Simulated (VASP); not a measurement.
Wanted: the native input for a VASP 6.6.1 run.

- Task: single point
- Functional: PBE
- Potentials or basis: VASP PAW PBE potentials, release 64 (Si, Pd, Ir)
- Cutoff: 500 eV
- k mesh: 6 × 6 × 4
- Occupations: gaussian, width 0.2 eV
- Spin: no spin polarisation
- Dipole correction: no
- Further INCAR settings: ALGO = Normal; EDIFF = 1e-06; NBANDS = 47

The structure of Si4IrPd lies in POSCAR:

```
Si4IrPd
1.0
   -2.0373191854      3.5287403404      0.0000000000
    0.0000000000     -2.3524935603      6.6270653891
    6.1119575563      3.5287403404      0.0000000000
Si Pd Ir
8 2 2
Direct
    0.9410364774      0.8820729548      0.3136788258
    0.4410364774      0.8820729548      0.8136788258
    0.1853444772      0.3706889543      0.0617814924
    0.6853444772      0.3706889543      0.5617814924
    0.3146555228      0.6293110457      0.4382185076
    0.8146555228      0.6293110457      0.9382185076
    0.5589635226      0.1179270452      0.1863211742
    0.0589635226      0.1179270452      0.6863211742
    0.7500000000      0.5000000000      0.2500000000
    0.2500000000      0.5000000000      0.7500000000
    0.0000000000      0.0000000000      0.0000000000
    0.5000000000      0.0000000000      0.5000000000
```

One way to write it, as run:

INCAR

```
SYSTEM = Si4IrPd
PREC = Accurate ; ENCUT = 500
EDIFF = 1E-6 ; ISMEAR = 0
SIGMA = 0.2 ; LREAL = .FALSE.
LASPH = .TRUE. ; NELM = 120
ALGO = Normal ; ISIF = 2
LWAVE = .FALSE. ; LCHARG = .FALSE.
GGA = PE ; NBANDS = 47
GGA_COMPAT = .FALSE.
```

KPOINTS

```
Automatic mesh
0
G
  6 6 4
  0 0 0
```

Potentials or basis: VASP PAW PBE potentials, release 64 (Si, Pd, Ir).

Command:

```bash
$ cat potpaw_PBE.64/Si/POTCAR potpaw_PBE.64/Pd/POTCAR potpaw_PBE.64/Ir/POTCAR > POTCAR
$ mpirun -np 1 vasp_std > vasp.out
```

Results of the run:

* Pressure: 0.0 GPa
* Largest force: 0.032 eV/Å
* Band gap on the k mesh: zero (bands 35 and 36 overlap by 1.77 eV)

Caveat: spin-orbit coupling is left out, which moves the levels of the heavy elements.

It took 5.4 min on 1 thread of Oxide Virtual Turin-like Processor, with other jobs on the host, peak memory 0.47 GiB.
